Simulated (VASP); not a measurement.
# GdO (F-43m) in VASP: further runs, part 2 of 2

VASP 6.6.1. Earlier steps stand in the parts before.

## (3) Single point, RPBE, collinear spin, ferromagnetic start

File INCAR:

```
PREC = Accurate ; ENCUT = 520
EDIFF = 1E-7 ; ISMEAR = -1
SIGMA = 0.03 ; LREAL = F
LASPH = T ; NELM = 150
ALGO = Normal ; ISIF = 2
LWAVE = F ; LCHARG = F
ISPIN = 2 ; MAGMOM = 7 0
LORBIT = 11 ; LMAXMIX = 6
GGA = RP ; NBANDS = 23
```

File KPOINTS:

```
regular mesh
0
Gamma
  12 12 12
```

File POSCAR:

```
GdO
1.0
    0.0000000000      2.7000000000      2.7000000000
    2.7000000000      0.0000000000      2.7000000000
    2.7000000000      2.7000000000      0.0000000000
Gd O
1 1
Direct
    0.0000000000      0.0000000000      0.0000000000
    0.2500000000      0.2500000000      0.2500000000
```

Potentials or basis: VASP PAW PBE potentials, release 64 (Gd, O).

Launch:

```sh
$ cat potpaw_PBE.64/Gd/POTCAR potpaw_PBE.64/O/POTCAR > POTCAR
$ mpirun -np 1 vasp_std > vasp.out
```

OUTCAR:

```text
PREC = Accurate
   ENCUT = 520
   EDIFF = 1E-7
   ISMEAR = -1
   LREAL = F
   LASPH = T
   NELM = 150
   ISIF = 2
   ISPIN = 2
   LORBIT = 11
   GGA = RP

 ion  position               nearest neighbor table
   1  0.000  0.000  0.000-   2 2.34   2 2.34   2 2.34   2 2.34
   2  0.250  0.250  0.250-   1 2.34   1 2.34   1 2.34   1 2.34

  LATTYP: Found a face centered cubic cell.
 ALAT       =     5.4000000000

  Lattice vectors:

 A1 = (   0.0000000000,   2.7000000000,   2.7000000000)
 A2 = (   2.7000000000,   0.0000000000,   2.7000000000)
 A3 = (   2.7000000000,   2.7000000000,   0.0000000000)

Analysis of symmetry for initial positions (statically):
=====================================================================
 Subroutine PRICEL returns:
 Original cell was already a primitive cell.

 Routine SETGRP: Setting up the symmetry group for a
 face centered cubic supercell.

 Subroutine GETGRP returns: Found 24 space group operations
 (whereof 24 operations were pure point group operations)
 out of a pool of 48 trial point group operations.

The static configuration has the point symmetry T_d .

Analysis of symmetry for dynamics (positions and initial velocities):
=====================================================================
 Subroutine PRICEL returns:
 Original cell was already a primitive cell.

 Routine SETGRP: Setting up the symmetry group for a
 face centered cubic supercell.

 Subroutine GETGRP returns: Found 24 space group operations
 (whereof 24 operations were pure point group operations)
 out of a pool of 48 trial point group operations.

The dynamic configuration has the point symmetry T_d .

Analysis of structural, dynamic, and magnetic symmetry:
=====================================================================
 Subroutine PRICEL returns:
 Original cell was already a primitive cell.

 Routine SETGRP: Setting up the symmetry group for a
 face centered cubic supercell.

 Subroutine GETGRP returns: Found 24 space group operations
 (whereof 24 operations were pure point group operations)
 out of a pool of 48 trial point group operations.

The overall configuration has the point symmetry T_d .

 Subroutine INISYM returns: Found 24 space group operations
 (whereof 24 operations are pure point group operations),
 and found     1 'primitive' translations

----------------------------------------------------------------------------------------

                                     Primitive cell

  volume of cell :      39.3660

  direct lattice vectors                    reciprocal lattice vectors
     0.000000000  2.700000000  2.700000000    -0.185185185  0.185185185  0.185185185
     2.700000000  0.000000000  2.700000000     0.185185185 -0.185185185  0.185185185
     2.700000000  2.700000000  0.000000000     0.185185185  0.185185185 -0.185185185

  length of vectors
     3.818376618  3.818376618  3.818376618     0.320750150  0.320750150  0.320750150

  position of ions in fractional coordinates (direct lattice)
     0.000000000  0.000000000  0.000000000
     0.250000000  0.250000000  0.250000000

  ion indices of the primitive-cell ions
   primitive index   ion index
                 1           1
                 2           2

[... 66 lines left out ...]
   LNONCOLLINEAR =      F non collinear calculations
   LSORBIT =      F    spin-orbit coupling
   LASPH  =      T    aspherical Exc in radial PAW
   ENCUT  =  520.0 eV  38.22 Ry    6.18 a.u.   7.10  7.10  7.10*2*pi/ulx,y,z
   NELM   =    150;   NELMIN=  2; NELMDL= -5     # of ELM steps
   EDIFF  = 0.1E-06   stopping-criterion for ELM
   LREAL  =      F    real-space projection
   EDIFFG = 0.1E-05   stopping-criterion for IOM
   NSW    =      0    number of steps for IOM
   IBRION =     -1    ionic relax: 0-MD 1-quasi-New 2-CG
   NFREE  =      0    steps in history (QN), initial steepest desc. (CG)
   ISIF   =      2    stress and relaxation
   ISYM   =      2    0-nonsym 1-usesym 2-fastsym
   POTIM  = 0.5000    time-step for ionic-motion
   TEBEG  =    0.0;   TEEND  =   0.0 temperature during run
   PSTRESS=    0.0 pullay stress
   NELECT =      24.0000    total number of electrons
   NUPDOWN=      -1.0000    fix difference up-down
   EMIN   =  10.00;   EMAX   =-10.00  energy-range for DOS
   EFERMI =   0.00;   METHOD = LEGACY
   ISMEAR =    -1;   SIGMA  =   0.03  broadening in eV -4-tet -1-fermi 0-gaus
   EFERMI_NEDOS =   21; number of points for ismear=-14 and -15
   IALGO  =     38    algorithm
   IMIX   =      4    mixing-type and parameters
     AMIX     =   0.40;   BMIX     =  1.00
     AMIX_MAG =   1.60;   BMIX_MAG =  1.00
  volume/ion in A,a.u.               =      19.68       132.83
  Fermi-wavevector in a.u.,A,eV,Ry     =   1.388156  2.623234 26.218100  1.926976
  Thomas-Fermi vector in A             =   2.512309
   LORBIT       =     11    0 simple, 1 ext, 2 COOP (PROOUT), +10 PAW based schemes
   GGA     = RP    functional components
   LHFCALC =     F    Hartree Fock is set to
   AEXX    =    0.0000 exact exchange contribution
   IVDW    =     0    specifies the selected vdW correction
   LEPSILON=     F    determine dielectric tensor
   LRPA    =     F    only Hartree local field effects (RPA)
 spin polarized calculation
  energy-cutoff  :      520.00
  volume of cell :       39.37
 maximum number of plane-waves:      1074
   NGX = 15   NGY = 15   NGZ = 15

 number of electron      23.9999989 magnetization       7.6979503

 Free energy of the ion-electron system (eV)
  ---------------------------------------------------
  ext. energy  EPLUGINS =         0.00000000
  ---------------------------------------------------
  free energy    TOTEN  =       -21.40221005 eV

  energy without entropy =      -21.39649716  energy(sigma->0) =      -21.39935360

 E-fermi :   4.2223     XC(G=0):  -9.8580

 val. band max:        4.2110502259   @ k =   0.3333   0.0000   0.0000
 cond. band min:       4.2249216154   @ k =   0.3333   0.1667   0.0000
 fundamental gap:      0.0138713895
 Fermi energy:         4.2223443311

 spin component 1

 k-point     1 :       0.0000    0.0000    0.0000
  band No.  band energies     occupation
      1     -41.4840      1.00000
      2     -18.7081      1.00000
      3     -18.7081      1.00000
      4     -18.7081      1.00000
      5     -15.3062      1.00000
      6      -1.7306      1.00000
[... 613 lines left out ...]
     22      11.8269      0.00000
     23      15.3429      0.00000

 [... further k-points ...]

 spin component 2

 k-point     1 :       0.0000    0.0000    0.0000
  band No.  band energies     occupation
      1     -38.2275      1.00000
      2     -16.3675      1.00000
      3     -16.3675      1.00000
      4     -16.3675      1.00000
      5     -15.2530      1.00000
      6      -1.2996      1.00000
[... 613 lines left out ...]
     22      13.3082      0.00000
     23      17.0650      0.00000

 [... further k-points ...]

------------------------ aborting loop because EDIFF is reached ----------------------------------------

  FORCE on cell =-STRESS in cart. coord.  units (eV):
  Direction    XX          YY          ZZ          XY          YZ          ZX
  --------------------------------------------------------------------------------------
  -------------------------------------------------------------------------------------
  Total        0.4964423      0.4964423      0.4964423      0.0000000     -0.0000000      0.0000000
  in kB       20.2049627     20.2049627     20.2049627      0.0000000     -0.0000000      0.0000000
  external PRESSURE =      20.2049627 kB  Pullay stress =       0.0000000 kB

 VOLUME and BASIS-vectors are now :
 -----------------------------------------------------------------------------
  energy-cutoff  :      520.00
  volume of cell :       39.37
      direct lattice vectors                 reciprocal lattice vectors
     0.000000000  2.700000000  2.700000000    -0.185185185  0.185185185  0.185185185
     2.700000000  0.000000000  2.700000000     0.185185185 -0.185185185  0.185185185
     2.700000000  2.700000000  0.000000000     0.185185185  0.185185185 -0.185185185

 POSITION                                       TOTAL-FORCE (eV/Angst)
 -----------------------------------------------------------------------------------
      0.00000      0.00000      0.00000         0.000000      0.000000      0.000000
      1.35000      1.35000      1.35000        -0.000000     -0.000000      0.000000
 -----------------------------------------------------------------------------------
    total drift:                                0.000000      0.000000      0.000000

  FREE ENERGIE OF THE ION-ELECTRON SYSTEM (eV)
  ---------------------------------------------------
  free  energy   TOTEN  =       -21.4022100513 eV

  energy  without entropy=      -21.3964971579  energy(sigma->0) =      -21.39935360

 total charge

# of ion       s       p       d       f       tot
--------------------------------------------------
    1        2.033   5.648   0.482   7.048  15.212
    2        1.572   3.439   0.000   0.000   5.011
--------------------------------------------------
tot          3.606   9.087   0.482   7.048  20.223

 magnetization (x)

# of ion       s       p       d       f       tot
--------------------------------------------------
    1        0.002  -0.061   0.188   6.784   6.912
    2        0.004  -0.015   0.000   0.000  -0.011
--------------------------------------------------
tot          0.006  -0.076   0.188   6.784   6.902
```

OSZICAR:

```text
N       E                     dE             d eps       ncg     rms          rms(c)
DAV:   1     0.157526748213E+03    0.15753E+03   -0.87534E+03  9534   0.544E+03
DAV:   2     0.364248326932E+00   -0.15716E+03   -0.13638E+03  9466   0.473E+02
[... 16 lines left out ...]
DAV:  19    -0.214022132984E+02   -0.17846E-04   -0.11567E-04 11095   0.432E-01    0.184E-01
DAV:  20    -0.214022078149E+02    0.54835E-05   -0.28659E-05 11208   0.212E-01    0.829E-02
DAV:  21    -0.214022087317E+02   -0.91673E-06   -0.12150E-05  9908   0.212E-01    0.216E-02
DAV:  22    -0.214022099379E+02   -0.12063E-05   -0.65712E-06 11052   0.140E-01    0.151E-02
DAV:  23    -0.214022100848E+02   -0.14681E-06   -0.13493E-06 11112   0.104E-02    0.149E-02
DAV:  24    -0.214022100513E+02    0.33478E-07   -0.20846E-07  6825   0.197E-02
   1 F= -.21402210E+02 E0= -.21399354E+02  d E =-.571289E-02  mag=     7.6979
```

It took 3.6 min on 1 thread of Intel Xeon Platinum 8259CL at 2.50GHz (Skylake/Cascade Lake), shared host; peak memory 0.26 GiB.

Results:

```
Free energy                                           : -21.4022 eV
Pressure                                              : 2.0 GPa
Net moment                                            : 7.70 μB per cell
Site moments                                          : Gd +6.91; O -0.01 μB
Valence electrons inside the program's atomic spheres : Gd 15.21; O 5.01
```

Caveat: the PAW data sets were made with another functional, which shifts forces and pressure a little; spin-orbit coupling is left out, which moves the levels of the heavy elements; a cell with one magnetic atom can't hold antiferromagnetic order, which such compounds often take; semilocal functionals describe open f shells poorly, which spoils levels, moments and volumes.
